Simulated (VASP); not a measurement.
# AlRu (Pm-3m) in VASP: vibrations by perturbation theory with PBE

Aim: the vibrations by perturbation theory of AlRu with PBE.

Program: VASP 6.6.1. These are calculated values, not measurements. Logs are shortened: lines on timing, memory, paths and dates and some standing lists are left out, and cuts for length are marked.

### 1 The cell of the first run

The structure is cubic, space group Pm-3m (No. 221). Conventional cell: a = 2.982 Å, b = 2.982 Å, c = 2.982 Å, α = 90.00°, β = 90.00°, γ = 90.00°. Al (site symmetry m-3m) has 8 Ru at 2.58 Å and 6 Al at 2.98 Å within 3.4 Å. Ru (site symmetry m-3m) has 8 Al at 2.58 Å and 6 Ru at 2.98 Å within 3.4 Å.

### 2 Vibrations by perturbation theory, PBE

INCAR reads:

```
PREC = Accurate
ENCUT = 500
EDIFF = 1E-8
ISMEAR = -1
SIGMA = 0.15
LREAL = False
LASPH = True
NELM = 120
ALGO = Normal
ISIF = 2
LWAVE = False
LCHARG = False
GGA = PE
NBANDS = 16
IBRION = 8
NSW = 1
GGA_COMPAT = False
```

KPOINTS reads:

```
regular mesh
0
Gamma
  8 8 8
```

POSCAR reads:

```
AlRu
1.0
    2.9815945741      0.0000000000      0.0000000000
    0.0000000000      2.9815945741      0.0000000000
    0.0000000000      0.0000000000      2.9815945741
Al Ru
1 1
Direct
    0.0000000000      0.0000000000      0.0000000000
    0.5000000000      0.5000000000      0.5000000000
```

Potentials or basis: VASP PAW PBE potentials, release 64 (Al, Ru_pv).

Started as:

```sh
$ cat potpaw_PBE.64/Al/POTCAR potpaw_PBE.64/Ru_pv/POTCAR > POTCAR
$ mpirun -np 1 vasp_std > vasp.out
```

OUTCAR:

```text
PREC = Accurate
   ENCUT = 500
   EDIFF = 1E-8
   ISMEAR = -1
   LREAL = False
   LASPH = True
   NELM = 120
   ISIF = 2
   GGA = PE
   IBRION = 8
   NSW = 1

 ion  position               nearest neighbor table
   1  0.000  0.000  0.000-   2 2.58   2 2.58   2 2.58   2 2.58   2 2.58   2 2.58   2 2.58   2 2.58

   2  0.500  0.500  0.500-   1 2.58   1 2.58   1 2.58   1 2.58   1 2.58   1 2.58   1 2.58   1 2.58

  LATTYP: Found a simple cubic cell.
 ALAT       =     2.9815945741

  Lattice vectors:

 A1 = (   2.9815945741,   0.0000000000,   0.0000000000)
 A2 = (   0.0000000000,   2.9815945741,   0.0000000000)
 A3 = (   0.0000000000,   0.0000000000,   2.9815945741)

Analysis of symmetry for initial positions (statically):
=====================================================================
 Subroutine PRICEL returns:
 Original cell was already a primitive cell.

 Routine SETGRP: Setting up the symmetry group for a
 simple cubic supercell.

 Subroutine GETGRP returns: Found 48 space group operations
 (whereof 48 operations were pure point group operations)
 out of a pool of 48 trial point group operations.

The static configuration has the point symmetry O_h .

Analysis of symmetry for dynamics (positions and initial velocities):
=====================================================================
 Subroutine PRICEL returns:
 Original cell was already a primitive cell.

 Routine SETGRP: Setting up the symmetry group for a
 simple cubic supercell.

 Subroutine GETGRP returns: Found 48 space group operations
 (whereof 48 operations were pure point group operations)
 out of a pool of 48 trial point group operations.

The dynamic configuration has the point symmetry O_h .

 Subroutine INISYM returns: Found 48 space group operations
 (whereof 48 operations are pure point group operations),
 and found     1 'primitive' translations

----------------------------------------------------------------------------------------

                                     Primitive cell

  volume of cell :      26.5061

  direct lattice vectors                    reciprocal lattice vectors
     2.981594574  0.000000000  0.000000000     0.335391005  0.000000000  0.000000000
     0.000000000  2.981594574  0.000000000     0.000000000  0.335391005  0.000000000
     0.000000000  0.000000000  2.981594574     0.000000000  0.000000000  0.335391005

  length of vectors
     2.981594574  2.981594574  2.981594574     0.335391005  0.335391005  0.335391005

  position of ions in fractional coordinates (direct lattice)
     0.000000000  0.000000000  0.000000000
     0.500000000  0.500000000  0.500000000

  ion indices of the primitive-cell ions
   primitive index   ion index
                 1           1
                 2           2

----------------------------------------------------------------------------------------

 KPOINTS: regular mesh

Automatic generation of k-mesh.
 Grid dimensions read from file:
 generate k-points for:    8    8    8

 Generating k-lattice:

  Cartesian coordinates                     Fractional coordinates (reciprocal lattice)
     0.041923876  0.000000000  0.000000000     0.125000000  0.000000000  0.000000000
     0.000000000  0.041923876  0.000000000     0.000000000  0.125000000  0.000000000
     0.000000000  0.000000000  0.041923876     0.000000000  0.000000000  0.125000000

  Length of vectors
     0.041923876  0.041923876  0.041923876

  Shift w.r.t. Gamma in fractional coordinates (k-lattice)
     0.000000000  0.000000000  0.000000000

 Subroutine IBZKPT returns following result:
 ===========================================

 Found     35 irreducible k-points:

 Following reciprocal coordinates:
            Coordinates               Weight
  0.000000  0.000000  0.000000      1.000000
  0.125000  0.000000  0.000000      6.000000
  0.250000  0.000000  0.000000      6.000000
  0.375000  0.000000  0.000000      6.000000
  0.500000  0.000000  0.000000      3.000000
  0.125000  0.125000  0.000000     12.000000
[... 16 lines left out ...]
  0.375000  0.375000  0.125000     24.000000
  0.500000  0.375000  0.125000     24.000000
 [... further k-points ...]
   k-points           NKPTS =     35   k-points in BZ     NKDIM =     35   number of bands    NBANDS=     16
   number of dos      NEDOS =    301   number of ions     NIONS =      2
   total plane-waves  NPLWV =  13824
   dimension x,y,z NGX =    24 NGY =   24 NGZ =   24
   dimension x,y,z NGXF=    48 NGYF=   48 NGZF=   48
   ions per type =               1   1
   NGX,Y,Z   is equivalent  to a cutoff of  13.38, 13.38, 13.38 a.u.
   NGXF,Y,Z  is equivalent  to a cutoff of  26.76, 26.76, 26.76 a.u.
 SYSTEM =  unknown system
   PREC   = accura    normal or accurate (medium, high low for compatibility)
   ISTART =      0    job   : 0-new  1-cont  2-samecut
   ICHARG =      2    charge: 1-file 2-atom 10-const
   ISPIN  =      1    spin polarized calculation?
   LNONCOLLINEAR =      F non collinear calculations
   LSORBIT =      F    spin-orbit coupling
   LASPH  =      T    aspherical Exc in radial PAW
   ENCUT  =  500.0 eV  36.75 Ry    6.06 a.u.   5.44  5.44  5.44*2*pi/ulx,y,z
   NELM   =    120;   NELMIN=  2; NELMDL= -5     # of ELM steps
   EDIFF  = 0.1E-07   stopping-criterion for ELM
   LREAL  =      F    real-space projection
   EDIFFG = 0.1E-06   stopping-criterion for IOM
   NSW    =      1    number of steps for IOM
   IBRION =      8    ionic relax: 0-MD 1-quasi-New 2-CG
   NFREE  =      0    steps in history (QN), initial steepest desc. (CG)
   ISIF   =      2    stress and relaxation
   ISYM   =      2    0-nonsym 1-usesym 2-fastsym
   POTIM  = 0.5000    time-step for ionic-motion
   TEBEG  =    0.0;   TEEND  =   0.0 temperature during run
   PSTRESS=    0.0 pullay stress
   NELECT =      17.0000    total number of electrons
   NUPDOWN=      -1.0000    fix difference up-down
   EMIN   =  10.00;   EMAX   =-10.00  energy-range for DOS
   EFERMI =   0.00;   METHOD = LEGACY
   ISMEAR =    -1;   SIGMA  =   0.15  broadening in eV -4-tet -1-fermi 0-gaus
   EFERMI_NEDOS =   21; number of points for ismear=-14 and -15
   IALGO  =     38    algorithm
   IMIX   =      4    mixing-type and parameters
     AMIX     =   0.40;   BMIX     =  1.00
     AMIX_MAG =   1.60;   BMIX_MAG =  1.00
  volume/ion in A,a.u.               =      13.25        89.44
  Fermi-wavevector in a.u.,A,eV,Ry     =   1.411809  2.667932 27.119188  1.993204
  Thomas-Fermi vector in A             =   2.533622
   LORBIT       =      0    0 simple, 1 ext, 2 COOP (PROOUT), +10 PAW based schemes
   GGA     = PE    functional components
   LHFCALC =     F    Hartree Fock is set to
   AEXX    =    0.0000 exact exchange contribution
   IVDW    =     0    specifies the selected vdW correction
   LEPSILON=     F    determine dielectric tensor
   LRPA    =     F    only Hartree local field effects (RPA)
 non-spin polarized calculation
  energy-cutoff  :      500.00
  volume of cell :       26.51
 maximum number of plane-waves:       691
 NGX is ok and might be reduce to    24

--------------------------------------- Ionic step        1  -------------------------------------------

 number of electron      16.9999996 magnetization

 Free energy of the ion-electron system (eV)
  ---------------------------------------------------
  ext. energy  EPLUGINS =         0.00000000
  ---------------------------------------------------
  free energy    TOTEN  =       -14.28383607 eV

  energy without entropy =      -14.15558946  energy(sigma->0) =      -14.21971276

 E-fermi :  10.9139     XC(G=0): -12.6170

 val. band max:       10.8684939640   @ k =   0.2500   0.1250   0.0000
 cond. band min:      10.9601107982   @ k =   0.5000   0.3750   0.2500
 fundamental gap:      0.0916168342
 Fermi energy:        10.9139036298

 k-point     1 :       0.0000    0.0000    0.0000
  band No.  band energies     occupation
      1     -30.8986      2.00000
      2     -30.8986      2.00000
      3     -30.8986      2.00000
      4       1.1257      2.00000
      5       7.2427      2.00000
      6       7.2427      2.00000
[... 8 lines left out ...]
     15      23.0035      0.00000
     16      26.1618      0.00000
[... 420 lines left out ...]
  band No.  band energies     occupation
      1     -31.0886      2.00000
      2     -31.0546      2.00000
      3     -30.8941      2.00000
      4       5.0132      2.00000
      5       7.4069      2.00000
      6       8.1681      2.00000
[... 8 lines left out ...]
     15      23.9318      0.00000
     16      24.2494      0.00000

 [... further k-points ...]
[... 5 lines left out ...]
  --------------------------------------------------------------------------------------
  -------------------------------------------------------------------------------------
  Total        0.9187316      0.9187316      0.9187316      0.0000000      0.0000000      0.0000000
  in kB       55.5332987     55.5332987     55.5332987      0.0000000      0.0000000      0.0000000
  external PRESSURE =      55.5332987 kB  Pullay stress =       0.0000000 kB

 VOLUME and BASIS-vectors are now :
 -----------------------------------------------------------------------------
  energy-cutoff  :      500.00
  volume of cell :       26.51
      direct lattice vectors                 reciprocal lattice vectors
     2.981594574  0.000000000  0.000000000     0.335391005  0.000000000  0.000000000
     0.000000000  2.981594574  0.000000000     0.000000000  0.335391005  0.000000000
     0.000000000  0.000000000  2.981594574     0.000000000  0.000000000  0.335391005

 POSITION                                       TOTAL-FORCE (eV/Angst)
 -----------------------------------------------------------------------------------
      0.00000      0.00000      0.00000         0.000000      0.000000      0.000000
      1.49080      1.49080      1.49080         0.000000      0.000000      0.000000
 -----------------------------------------------------------------------------------
    total drift:                                0.000000     -0.000000     -0.000000

  FREE ENERGIE OF THE ION-ELECTRON SYSTEM (eV)
  ---------------------------------------------------
  free  energy   TOTEN  =       -14.2838360683 eV

  energy  without entropy=      -14.1555894605  energy(sigma->0) =      -14.21971276

[... ionic steps 2 to 3 ...]

--------------------------------------- Ionic step        4  -------------------------------------------

------------------------ aborting loop because EDIFF is reached ----------------------------------------

[... ionic steps 5 to 6 ...]

--------------------------------------- Ionic step        7  -------------------------------------------

 Free energy of the ion-electron system (eV)
  ---------------------------------------------------
  ---------------------------------------------------
  free energy    TOTEN  =        -0.64999839 eV

  energy without entropy =       -0.64999838

------------------------ aborting loop because EDIFF is reached ----------------------------------------

 INTERNAL STRAIN TENSOR  FOR ION    2  DIRECTION 1   (eV/Angst):
 -----------------------------------------------------------------------------
     0.05164  0.00000  0.00000
     0.00000 -0.00584 -0.00000
    -0.00000 -0.00000 -0.00584

 INTERNAL STRAIN TENSOR FOR ION    2 for displacements in x,y,z  (eV/Angst):
          X           Y           Z          XY          YZ          ZX
  --------------------------------------------------------------------------------
  x     0.00000     0.00000     0.00000     0.00000     0.00000     0.00000
  y     0.00000     0.00000     0.00000     0.00000     0.00000     0.00000
  z     0.00000     0.00000     0.00000     0.00000     0.00000     0.00000

 SECOND DERIVATIVES (NOT SYMMETRIZED)
 ------------------------------------
               1X          1Y          1Z          2X          2Y          2Z
  1X    -8.122685    0.000000    0.000000    8.122685   -0.000000   -0.000000
  1Y     0.000000   -8.122685    0.000000   -0.000000    8.122685   -0.000000
  1Z     0.000000    0.000000   -8.122685   -0.000000   -0.000000    8.122685
  2X     8.126417    0.000000   -0.000000   -8.126417   -0.000000    0.000000
  2Y     0.000000    8.126417   -0.000000   -0.000000   -8.126417    0.000000
  2Z     0.000000    0.000000    8.126417   -0.000000   -0.000000   -8.126417

 Eigenvectors and eigenvalues of the dynamical matrix
 ----------------------------------------------------

   1 f  =    9.655458 THz    60.667032 2PiTHz  322.071411 cm-1    39.931748 meV
             X         Y         Z           dx          dy          dz
      0.000000  0.000000  0.000000     0.000008    0.888380    0.000000
      1.490797  1.490797  1.490797    -0.000004   -0.459109    0.000000

   2 f  =    9.655458 THz    60.667032 2PiTHz  322.071411 cm-1    39.931748 meV
             X         Y         Z           dx          dy          dz
      0.000000  0.000000  0.000000    -0.888380    0.000008   -0.000000
      1.490797  1.490797  1.490797     0.459109   -0.000004    0.000000
[... 11 lines left out ...]
   5 f/i=    0.000905 THz     0.005683 2PiTHz    0.030172 cm-1     0.003741 meV
             X         Y         Z           dx          dy          dz
      0.000000  0.000000  0.000000    -0.000000    0.000000   -0.459109
      1.490797  1.490797  1.490797    -0.000000    0.000000   -0.888380

   6 f/i=    0.000905 THz     0.005683 2PiTHz    0.030172 cm-1     0.003741 meV
             X         Y         Z           dx          dy          dz
      0.000000  0.000000  0.000000     0.050069    0.456371   -0.000000
      1.490797  1.490797  1.490797     0.096883    0.883081    0.000000

--------------------------------------------------------------------------------------------------------

 ELASTIC MODULI CONTR FROM IONIC RELAXATION (kBar)
 Direction    XX          YY          ZZ          XY          YZ          ZX
 --------------------------------------------------------------------------------
 XX           0.0000      0.0000      0.0000      0.0000      0.0000      0.0000
 YY           0.0000      0.0000      0.0000      0.0000      0.0000      0.0000
 ZZ           0.0000      0.0000      0.0000      0.0000      0.0000      0.0000
 XY           0.0000      0.0000      0.0000      0.0000      0.0000      0.0000
 YZ           0.0000      0.0000      0.0000      0.0000      0.0000      0.0000
 ZX           0.0000      0.0000      0.0000      0.0000      0.0000      0.0000
 --------------------------------------------------------------------------------
```

It took 88 s on 1 thread of Intel Xeon (Emerald Rapids), shared host; peak memory 0.2 GiB.

Results:

```
Highest phonon frequency at Γ : 322 cm⁻¹
```

Phonon frequencies in cm⁻¹ (negative: imaginary):
| q point | frequencies |
| --- | --- |
| (0.000, 0.000, 0.000) | 0 0 0 322 322 322 |

Caveat: the cell stands under pressure or tension, which shifts response properties.
